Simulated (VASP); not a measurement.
# Pd (Im-3m) in VASP: notebook

Pd is run at these levels: LDA; tasks: single point, relaxation of cell and atoms.

Program: VASP 6.6.1. These are calculated values, not measurements. Logs are shortened: lines on timing, memory, paths and dates and some standing lists are left out, and cuts for length are marked.

## (1) The cell of the first run

It takes space group Im-3m (No. 229, cubic). The conventional cell has a = 2.586 Å, b = 2.586 Å, c = 2.586 Å, α = 90.00°, β = 90.00°, γ = 90.00°. Within 3.0 Å of Pd (site symmetry m-3m) lie 14 Pd at 2.24 to 2.59 Å.

This isn't the form of Pd at room conditions, which is fcc.

## (2) Single point, LDA

The input, INCAR:

```
PREC = Accurate
ENCUT = 500
EDIFF = 1E-6
ISMEAR = -1
SIGMA = 0.08
LREAL = False
LASPH = True
NELM = 120
ALGO = Normal
ISIF = 2
LWAVE = False
LCHARG = True
GGA = CA
LELF = True
LVHAR = True
NBANDS = 11
GGA_COMPAT = False
```

The input, KPOINTS:

```
Automatic mesh
0
Gamma
  21 21 21
```

The input, POSCAR:

```
Pd
1.0
   -1.2928863547      1.2928863547      1.2928863547
    1.2928863547     -1.2928863547      1.2928863547
    1.2928863547      1.2928863547     -1.2928863547
Pd
1
Direct
    0.0000000000      0.0000000000      0.0000000000
```

Potentials or basis: VASP PAW LDA potentials, release 64 (Pd).

On the command line:

```bash
$ cat potpaw_LDA.64/Pd/POTCAR > POTCAR
$ mpirun -np 1 vasp_std > vasp.out
```

OUTCAR:

```text
PREC = Accurate
   ENCUT = 500
   EDIFF = 1E-6
   ISMEAR = -1
   LREAL = False
   LASPH = True
   NELM = 120
   ISIF = 2
   GGA = CA

 ion  position               nearest neighbor table
   1  0.000  0.000  0.000-

  LATTYP: Found a body centered cubic cell.
 ALAT       =     2.5857727094

  Lattice vectors:

 A1 = (  -1.2928863547,   1.2928863547,   1.2928863547)
 A2 = (   1.2928863547,  -1.2928863547,   1.2928863547)
 A3 = (   1.2928863547,   1.2928863547,  -1.2928863547)

Analysis of symmetry for initial positions (statically):
=====================================================================
 Subroutine PRICEL returns:
 Original cell was already a primitive cell.

 Routine SETGRP: Setting up the symmetry group for a
 body centered cubic supercell.

 Subroutine GETGRP returns: Found 48 space group operations
 (whereof 48 operations were pure point group operations)
 out of a pool of 48 trial point group operations.

The static configuration has the point symmetry O_h .

Analysis of symmetry for dynamics (positions and initial velocities):
=====================================================================
 Subroutine PRICEL returns:
 Original cell was already a primitive cell.

 Routine SETGRP: Setting up the symmetry group for a
 body centered cubic supercell.

 Subroutine GETGRP returns: Found 48 space group operations
 (whereof 48 operations were pure point group operations)
 out of a pool of 48 trial point group operations.

The dynamic configuration has the point symmetry O_h .

 Subroutine INISYM returns: Found 48 space group operations
 (whereof 48 operations are pure point group operations),
 and found     1 'primitive' translations

----------------------------------------------------------------------------------------

                                     Primitive cell

  volume of cell :       8.6445

  direct lattice vectors                    reciprocal lattice vectors
    -1.292886355  1.292886355  1.292886355     0.000000000  0.386731593  0.386731593
     1.292886355 -1.292886355  1.292886355     0.386731593  0.000000000  0.386731593
     1.292886355  1.292886355 -1.292886355     0.386731593  0.386731593  0.000000000

  length of vectors
     2.239344855  2.239344855  2.239344855     0.546921064  0.546921064  0.546921064

  position of ions in fractional coordinates (direct lattice)
     0.000000000  0.000000000  0.000000000

  ion indices of the primitive-cell ions
   primitive index   ion index
                 1           1

----------------------------------------------------------------------------------------

 KPOINTS: Automatic mesh

Automatic generation of k-mesh.
 Grid dimensions read from file:
 generate k-points for:   21   21   21

 Generating k-lattice:

  Cartesian coordinates                     Fractional coordinates (reciprocal lattice)
     0.000000000  0.018415790  0.018415790     0.047619048  0.000000000  0.000000000
     0.018415790  0.000000000  0.018415790     0.000000000  0.047619048  0.000000000
     0.018415790  0.018415790  0.000000000     0.000000000  0.000000000  0.047619048

  Length of vectors
     0.026043860  0.026043860  0.026043860

  Shift w.r.t. Gamma in fractional coordinates (k-lattice)
     0.000000000  0.000000000  0.000000000

 Subroutine IBZKPT returns following result:
 ===========================================

 Found    286 irreducible k-points:

 Following reciprocal coordinates:
            Coordinates               Weight
  0.000000  0.000000  0.000000      1.000000
  0.047619  0.000000  0.000000     12.000000
  0.095238  0.000000  0.000000     12.000000
  0.142857  0.000000  0.000000     12.000000
  0.190476  0.000000  0.000000     12.000000
  0.238095  0.000000  0.000000     12.000000
[... 16 lines left out ...]
  0.142857  0.095238 -0.000000     48.000000
  0.190476  0.095238  0.000000     48.000000
 [... further k-points ...]
   k-points           NKPTS =    286   k-points in BZ     NKDIM =    286   number of bands    NBANDS=     11
   number of dos      NEDOS =    301   number of ions     NIONS =      1
   total plane-waves  NPLWV =   4096
   dimension x,y,z NGX =    16 NGY =   16 NGZ =   16
   dimension x,y,z NGXF=    32 NGYF=   32 NGZF=   32
   ions per type =               1
   NGX,Y,Z   is equivalent  to a cutoff of  11.88, 11.88, 11.88 a.u.
   NGXF,Y,Z  is equivalent  to a cutoff of  23.76, 23.76, 23.76 a.u.
 SYSTEM =  unknown system
   PREC   = accura    normal or accurate (medium, high low for compatibility)
   ISTART =      0    job   : 0-new  1-cont  2-samecut
   ICHARG =      2    charge: 1-file 2-atom 10-const
   ISPIN  =      1    spin polarized calculation?
   LNONCOLLINEAR =      F non collinear calculations
   LSORBIT =      F    spin-orbit coupling
   LASPH  =      T    aspherical Exc in radial PAW
   ENCUT  =  500.0 eV  36.75 Ry    6.06 a.u.   4.08  4.08  4.08*2*pi/ulx,y,z
   NELM   =    120;   NELMIN=  2; NELMDL= -5     # of ELM steps
   EDIFF  = 0.1E-05   stopping-criterion for ELM
   LREAL  =      F    real-space projection
   EDIFFG = 0.1E-04   stopping-criterion for IOM
   NSW    =      0    number of steps for IOM
   IBRION =     -1    ionic relax: 0-MD 1-quasi-New 2-CG
   NFREE  =      0    steps in history (QN), initial steepest desc. (CG)
   ISIF   =      2    stress and relaxation
   ISYM   =      2    0-nonsym 1-usesym 2-fastsym
   POTIM  = 0.5000    time-step for ionic-motion
   TEBEG  =    0.0;   TEEND  =   0.0 temperature during run
   PSTRESS=    0.0 pullay stress
   NELECT =      10.0000    total number of electrons
   NUPDOWN=      -1.0000    fix difference up-down
   EMIN   =  10.00;   EMAX   =-10.00  energy-range for DOS
   EFERMI =   0.00;   METHOD = LEGACY
   ISMEAR =    -1;   SIGMA  =   0.08  broadening in eV -4-tet -1-fermi 0-gaus
   EFERMI_NEDOS =   21; number of points for ismear=-14 and -15
   IALGO  =     38    algorithm
   IMIX   =      4    mixing-type and parameters
     AMIX     =   0.40;   BMIX     =  1.00
     AMIX_MAG =   1.60;   BMIX_MAG =  1.00
  volume/ion in A,a.u.               =       8.64        58.34
  Fermi-wavevector in a.u.,A,eV,Ry     =   1.718546  3.247581 40.183449  2.953400
  Thomas-Fermi vector in A             =   2.795339
   LORBIT       =      0    0 simple, 1 ext, 2 COOP (PROOUT), +10 PAW based schemes
   GGA     = CA    functional components
   LHFCALC =     F    Hartree Fock is set to
   AEXX    =    0.0000 exact exchange contribution
   IVDW    =     0    specifies the selected vdW correction
   LEPSILON=     F    determine dielectric tensor
   LRPA    =     F    only Hartree local field effects (RPA)
 non-spin polarized calculation
  energy-cutoff  :      500.00
  volume of cell :        8.64
 maximum number of plane-waves:       236
   NGX =  9   NGY =  9   NGZ =  9

 number of electron      10.0000000 magnetization

 number of electron       9.9999995 magnetization

 Free energy of the ion-electron system (eV)
  ---------------------------------------------------
  ext. energy  EPLUGINS =         0.00000000
  ---------------------------------------------------
  free energy    TOTEN  =        -2.14317565 eV

  energy without entropy =       -2.13057402  energy(sigma->0) =       -2.13687483

 E-fermi :  22.0510     XC(G=0): -17.0159

 val. band max:       22.0403807487   @ k =  -0.3333   0.3333   0.0952
 cond. band min:      22.0526196889   @ k =  -0.3810   0.4762   0.2381
 fundamental gap:      0.0122389401
 Fermi energy:        22.0509841522

 k-point     1 :       0.0000    0.0000    0.0000
  band No.  band energies     occupation
      1      10.0252      2.00000
      2      15.2541      2.00000
      3      15.2541      2.00000
      4      15.2541      2.00000
      5      19.6009      2.00000
      6      19.6009      2.00000
      7      40.5608      0.00000
      8      40.5608      0.00000
      9      40.5608      0.00000
     10      45.5974      0.00000
     11      53.3000      0.00000

 k-point     2 :       0.0476    0.0000    0.0000
  band No.  band energies     occupation
      1      10.1747      2.00000
      2      15.1773      2.00000
      3      15.2511      2.00000
      4      15.3915      2.00000
      5      19.4876      2.00000
      6      19.6039      2.00000
      7      40.6676      0.00000
      8      40.8053      0.00000
      9      40.8296      0.00000
     10      45.5969      0.00000
     11      53.2145      0.00000

 k-point     3 :       0.0952    0.0000    0.0000
  band No.  band energies     occupation
      1      10.5975      2.00000
      2      14.9589      2.00000
      3      15.2406      2.00000
      4      15.7988      2.00000
      5      19.2115      2.00000
      6      19.6161      2.00000
      7      40.9411      0.00000
      8      41.5247      0.00000
      9      41.5357      0.00000
     10      45.5932      0.00000
     11      52.8288      0.00000

 k-point     4 :       0.1429    0.0000    0.0000
  band No.  band energies     occupation
      1      11.1976      2.00000
      2      14.6314      2.00000
      3      15.2488      2.00000
      4      16.4613      2.00000
      5      18.9244      2.00000
      6      19.6462      2.00000
      7      41.2254      0.00000
      8      42.3870      0.00000
      9      42.6805      0.00000
     10      45.5879      0.00000
     11      51.9824      0.00000
[... 239 lines left out ...]
 k-point    22 :       0.0952    0.0952    0.0000
  band No.  band energies     occupation
      1      11.5545      2.00000
      2      14.6611      2.00000
      3      14.8441      2.00000
      4      17.0429      2.00000
      5      18.6820      2.00000
      6      19.7934      2.00000
      7      41.6589      0.00000
      8      42.6582      0.00000
      9      42.9805      0.00000
     10      45.5826      0.00000
     11      51.3700      0.00000

 k-point    23 :       0.1429    0.0952   -0.0000
  band No.  band energies     occupation
      1      12.1151      2.00000
      2      14.3372      2.00000
      3      14.7961      2.00000
      4      18.0771      2.00000
      5      18.4992      2.00000
      6      19.9546      2.00000
      7      41.8594      0.00000
      8      42.8850      0.00000
      9      44.0021      0.00000
     10      45.5783      0.00000
     11      51.1193      0.00000

 k-point    24 :       0.1905    0.0952    0.0000
  band No.  band energies     occupation
      1      12.3239      2.00000
      2      13.9201      2.00000
      3      15.2473      2.00000
      4      18.4863      2.00000
      5      19.3143      2.00000
      6      20.1650      2.00000
      7      41.3430      0.00000
      8      42.5736      0.00000
      9      45.3750      0.00000
     10      45.5827      0.00000
     11      51.7981      0.00000

 [... further k-points ...]

------------------------ aborting loop because EDIFF is reached ----------------------------------------

  FORCE on cell =-STRESS in cart. coord.  units (eV):
  Direction    XX          YY          ZZ          XY          YZ          ZX
  --------------------------------------------------------------------------------------
  -------------------------------------------------------------------------------------
  Total       21.6828084     21.6828084     21.6828084      0.0000000      0.0000000     -0.0000000
  in kB     4018.6952003   4018.6952003   4018.6952003      0.0000000      0.0000000     -0.0000000
  external PRESSURE =    4018.6952003 kB  Pullay stress =       0.0000000 kB

 VOLUME and BASIS-vectors are now :
 -----------------------------------------------------------------------------
  energy-cutoff  :      500.00
  volume of cell :        8.64
      direct lattice vectors                 reciprocal lattice vectors
    -1.292886355  1.292886355  1.292886355     0.000000000  0.386731593  0.386731593
     1.292886355 -1.292886355  1.292886355     0.386731593  0.000000000  0.386731593
     1.292886355  1.292886355 -1.292886355     0.386731593  0.386731593  0.000000000

 POSITION                                       TOTAL-FORCE (eV/Angst)
 -----------------------------------------------------------------------------------
      0.00000      0.00000      0.00000        -0.000000      0.000000      0.000000
 -----------------------------------------------------------------------------------
    total drift:                                0.000000     -0.000000     -0.000000

  FREE ENERGIE OF THE ION-ELECTRON SYSTEM (eV)
  ---------------------------------------------------
  free  energy   TOTEN  =        -2.1431756457 eV

  energy  without entropy=       -2.1305740163  energy(sigma->0) =       -2.13687483
```

Wall time 19 s (1 thread of Intel Xeon (Emerald Rapids), shared host); peak memory 0.13 GiB.

What came out:

- Free energy: -2.1432 eV
- Pressure: 401.9 GPa
- Band gap on the k mesh: zero (bands 5 and 6 overlap by 4.28 eV)

Caveat: the cell stands under pressure.

## (3) Relaxation of cell and atoms, LDA, target pressure 400 GPa, at which the enthalpy is minimised

The input, INCAR:

```
  PREC = Accurate
  ENCUT = 500
  EDIFF = 1E-7
  ISMEAR = -1
  SIGMA = 0.08
  LREAL = False
  LASPH = True
  NELM = 120
  ALGO = Normal
  ISIF = 3
  LWAVE = False
  LCHARG = False
  IBRION = 2
  NSW = 32
  EDIFFG = -0.005
  PSTRESS = 4000.0
  GGA_COMPAT = False
  NELMIN = 4
```

KPOINTS is that of step 2.

The input, POSCAR:

```
Pd
1.0
   -1.2927230692      1.2927230692      1.2927230692
    1.2927230692     -1.2927230692      1.2927230692
    1.2927230692      1.2927230692     -1.2927230692
Pd
1
Direct
    0.0000000000      0.0000000000      0.0000000000
```

Potentials or basis: VASP PAW LDA potentials, release 64 (Pd).

On the command line:

```bash
$ cat potpaw_LDA.64/Pd/POTCAR > POTCAR
$ mpirun -np 1 vasp_std > vasp.out
```

OUTCAR:

```text
PREC = Accurate
   ENCUT = 500
   EDIFF = 1E-7
   ISMEAR = -1
   LREAL = False
   LASPH = True
   NELM = 120
   ISIF = 3
   IBRION = 2
   NSW = 32
   EDIFFG = -0.005
   PSTRESS = 4000.0
   NELMIN = 4

 ion  position               nearest neighbor table
   1  0.000  0.000  0.000-

  LATTYP: Found a body centered cubic cell.
 ALAT       =     2.5854461384

  Lattice vectors:

 A1 = (  -1.2927230692,   1.2927230692,   1.2927230692)
 A2 = (   1.2927230692,  -1.2927230692,   1.2927230692)
 A3 = (   1.2927230692,   1.2927230692,  -1.2927230692)

Analysis of symmetry for initial positions (statically):
=====================================================================
 Subroutine PRICEL returns:
 Original cell was already a primitive cell.
[... 256 lines left out ...]
 val. band max:       22.0068691851   @ k =  -0.3333   0.3333   0.0952
 cond. band min:      22.0198307897   @ k =  -0.3810   0.4762   0.2381
 fundamental gap:      0.0129616047
 Fermi energy:        22.0179339735

 k-point     1 :       0.0000    0.0000    0.0000
  band No.  band energies     occupation
      1      10.0024      2.00000
      2      15.2321      2.00000
      3      15.2321      2.00000
      4      15.2321      2.00000
      5      19.5728      2.00000
      6      19.5728      2.00000
      7      40.5344      0.00000
      8      40.5344      0.00000
      9      40.5344      0.00000
[... 265 lines left out ...]
 k-point    24 :       0.1905    0.0952   -0.0000
  band No.  band energies     occupation
      1      12.3023      2.00000
      2      13.9004      2.00000
      3      15.2236      2.00000
      4      18.4602      2.00000
      5      19.2856      2.00000
      6      20.1356      2.00000
      7      41.3103      0.00000
      8      42.5331      0.00000
      9      45.3405      0.00000

 [... further k-points ...]

------------------------ aborting loop because EDIFF is reached ----------------------------------------

  FORCE on cell =-STRESS in cart. coord.  units (eV):
  Direction    XX          YY          ZZ          XY          YZ          ZX
  --------------------------------------------------------------------------------------
  -------------------------------------------------------------------------------------
  Total       21.6054287     21.6054287     21.6054287      0.0000000      0.0000000     -0.0000000
  in kB     4000.0511409   4000.0511409   4000.0511409      0.0000000      0.0000000     -0.0000000
  external PRESSURE =       0.0511409 kB  Pullay stress =    4000.0000000 kB
[... 20 lines left out ...]
  energy  without entropy=       -2.1538198930  energy(sigma->0) =       -2.16013040

  enthalpy is  TOTEN    =        19.4387115619 eV   P V=       21.6051524667

 reached required accuracy - stopping structural energy minimisation
```

OSZICAR:

```text
N       E                     dE             d eps       ncg     rms          rms(c)
DAV:   1     0.404495638847E+02    0.40450E+02   -0.55771E+03  5220   0.109E+03
DAV:   2    -0.235639551886E+01   -0.42806E+02   -0.41447E+02  5640   0.210E+02
DAV:   3    -0.261403180303E+01   -0.25764E+00   -0.25744E+00  6439   0.194E+01
DAV:   4    -0.261468324480E+01   -0.65144E-03   -0.65139E-03  6480   0.800E-01
[... 20 lines left out ...]
DAV:   3    -0.216638381057E+01    0.22844E-02   -0.92083E-03  7036   0.960E-01    0.271E-01
DAV:   4    -0.216644999917E+01   -0.66189E-04   -0.70337E-04  6893   0.242E-01    0.254E-02
DAV:   5    -0.216644074210E+01    0.92571E-05   -0.80925E-06  5948   0.331E-02    0.107E-02
DAV:   6    -0.216644089976E+01   -0.15767E-06   -0.94180E-08  7157   0.374E-03    0.449E-04
DAV:   7    -0.216644090479E+01   -0.50262E-08   -0.10563E-09  3275   0.421E-04
   3 F= 0.19438712E+02 E0= 0.19445022E+02  d E =-.100545E-03
```

Run time: 17 s. Hardware: 1 thread of Intel Xeon (Emerald Rapids), shared host; peak memory 0.13 GiB.

Results:

| Item | Value |
| --- | --- |
| Free energy | -2.1664 eV |
| Relaxed volume | 8.65 Å³/atom |
| Relaxed cell | a = 2.240 Å, b = 2.240 Å, c = 2.240 Å, α = 109.47°, β = 109.47°, γ = 109.47° |
| Space group after relaxing (to 0.1 Å) | Im-3m (No. 229) |
| Energy change on relaxing (the run minimises the enthalpy) | -31.5 meV/atom |
| Ionic steps | 3 |
| Pressure after relaxing | 400.0 GPa |
| Band gap on the k mesh | zero (bands 5 and 6 overlap by 4.27 eV) |

Step by step:
| step | energy change (eV) | largest force (eV/Å) | pressure (GPa) | volume (Å³) |
| --- | --- | --- | --- | --- |
| 1 | 0.0000 | 0.0000 | 402.53 | 8.64 |
| 2 | -0.4132 | 0.0000 | 368.84 | 8.81 |
| 3 | -0.0315 | 0.0000 | 400.01 | 8.65 |

Final structure:
```xyz
1
Lattice="-1.2933 1.2933 1.2933 1.2933 -1.2933 1.2933 1.2933 1.2933 -1.2933" Properties=species:S:1:pos:R:3 pbc="T T T"
Pd   -1.2933    1.2933    1.2933
```

Caveat: the cell is relaxed towards a set pressure, so the run minimises the enthalpy, not the energy.
